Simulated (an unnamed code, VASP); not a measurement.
Rb in VASP and in the unnamed code

```
Rb
1.0
     0.00000    3.72351    3.72351
     3.72351    0.00000    3.72351
     3.72351    3.72351    0.00000
Rb
1
Direct
  0.00000 0.00000 0.00000
```

Alike in both runs: task single point; functional r2SCAN; k mesh 9 × 9 × 9; occupations fermi-dirac, width 0.1 eV; no spin polarisation.

|  | VASP | unnamed code |
| --- | --- | --- |
| version | VASP 6.6.1 | unnamed code |
| potentials or method | VASP PAW PBE potentials, release 64 (Rb_sv) | plane waves (500 eV) with PAW, scalar-relativistic |
| plane-wave cutoff (eV) | 550 | 500 |
| valence electrons in the cell | 9 | 9 |

|  | VASP | unnamed code | unnamed code less VASP |
| --- | --- | --- | --- |
| pressure (GPa) | -0.2 | -0.2 | 0.00 |

VASP's potentials were made for PBE, not for r2SCAN. With one functional, cell and mesh, what is left measures potentials, basis and numerics.

Run times:

- unnamed code: 11 s of wall time on 1 thread of an Intel Xeon Platinum 8259CL (Skylake/Cascade Lake), started by `dft run input.yaml --threads 1 --pin off --max-ram 3584MiB --backend cpu --events-out ev --progress --plain --runs-dir out`.

Each run was timed once on a host shared with other jobs, which can slow it. A time includes anything else that the run computed. The unnamed code was a development build. These times show the scale of the cost.
